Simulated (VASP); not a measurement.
Input of a VASP 6.6.1 run:

File INCAR:

```
SYSTEM = H3Rh
ALGO = Normal
EDIFF = 1E-7
EDIFFG = -0.04
ENCUT = 500
GGA = PE
GGA_COMPAT = .False.
IBRION = 2
ISIF = 3
ISMEAR = 0
LASPH = .True.
LCHARG = .False.
LREAL = .False.
LWAVE = .False.
NELM = 120
NELMIN = 4
NSW = 90
PREC = Accurate
SIGMA = 0.1
```

The input KPOINTS:

```
k-points
0
Gamma
  6 6 6
  0 0 0
```

POSCAR

```
H3Rh
1.0
    2.8407183300      0.0000000000      0.0000000000
    0.0000000000      2.8407183300      0.0000000000
    0.0000000000      0.0000000000      2.8407183300
H Rh
3 1
Direct
    0.5000000000      0.5000000000      0.0000000000
    0.5000000000      0.0000000000      0.5000000000
    0.0000000000      0.5000000000      0.5000000000
    0.0000000000      0.0000000000      0.0000000000
```

Potentials or basis: VASP PAW PBE potentials, release 64 (H, Rh_pv).

Launch:

```sh
$ cat potpaw_PBE.64/H/POTCAR potpaw_PBE.64/Rh_pv/POTCAR > POTCAR
$ mpirun -np 1 vasp_std > vasp.out
```

Task: What does it give for the band gap on the k mesh?

Result: Zero (bands 9 and 10 overlap by 4.74 eV).

Task: Predict the relaxed volume.

Result: 5.69 Å³/atom.

The path:
| step | energy change (eV) | largest force (eV/Å) | pressure (GPa) | volume (Å³) |
| --- | --- | --- | --- | --- |
| 1 | 0.0000 | 0.0000 | -1.45 | 22.92 |
| 2 | -0.0007 | 0.0000 | 0.11 | 22.75 |

Caveat: the k points lie up to 0.37 Å⁻¹ apart in the final cell, too coarse for converged energies and pressures of a metal.

Time and hardware: the PBE cell relaxation behind this (4 atoms in its input) took 19 s (wall time) on one MPI rank of Intel Xeon 8259CL. The host was shared, so the time is rough.
